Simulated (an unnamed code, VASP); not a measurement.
**Nb3Si2: VASP beside the unnamed code**

```xyz
5
Lattice="3.8899 0.0000 0.0000 -1.9449 3.3687 0.0000 0.0000 0.0000 6.0520" Properties=species:S:1:pos:R:3 pbc="T T T"
Nb    0.0000    0.0000    0.0000
Nb    0.0000    2.2458    3.9035
Nb    1.9449    1.1229    2.1485
Si    0.0000    2.2458    1.4827
Si    1.9449    1.1229    4.5692
```

Alike in both runs: task relaxation of cell and atoms; functional PBE; k mesh 6 × 6 × 4; occupations gaussian, width 0.1 eV; no spin polarisation.

|  | VASP | unnamed code |
| --- | --- | --- |
| version | VASP 6.6.1 | unnamed code |
| potentials or method | VASP PAW PBE potentials, release 64 (Nb_sv, Si), cutoff 600 eV | scalar-relativistic, plane waves, PAW |
| valence electrons in the cell | 47 | 47 |

VASP gave:

```
gap on the k mesh at the Fermi level, each at its own relaxed structure (eV) : none
relaxed volume (Å³/atom)                                                     : 17.92
relaxed cell length with the largest relative difference (Å)                 : 3.977
```

Problem. What did the unnamed code give for the same quantities?

Solution. gap on the k mesh at the Fermi level, each at its own relaxed structure (eV): none; relaxed volume (Å³/atom): 17.95; relaxed cell length with the largest relative difference (Å): 3.980.

A gap of «none» marks a metal or a gap that the smearing closes.

Run times:

- unnamed code: 25 s of wall time on 1 thread of an Arm Neoverse V1, started by `dft run input.yaml --threads 1 --pin off --max-ram 2560MiB --backend cpu --events-out ev --progress --plain --runs-dir out`.

Each time is that of a single run on a shared host, so it is rough. The unnamed code's time covers its whole relaxation, of 7 steps. The unnamed code was a development build. These times show the scale of the cost.
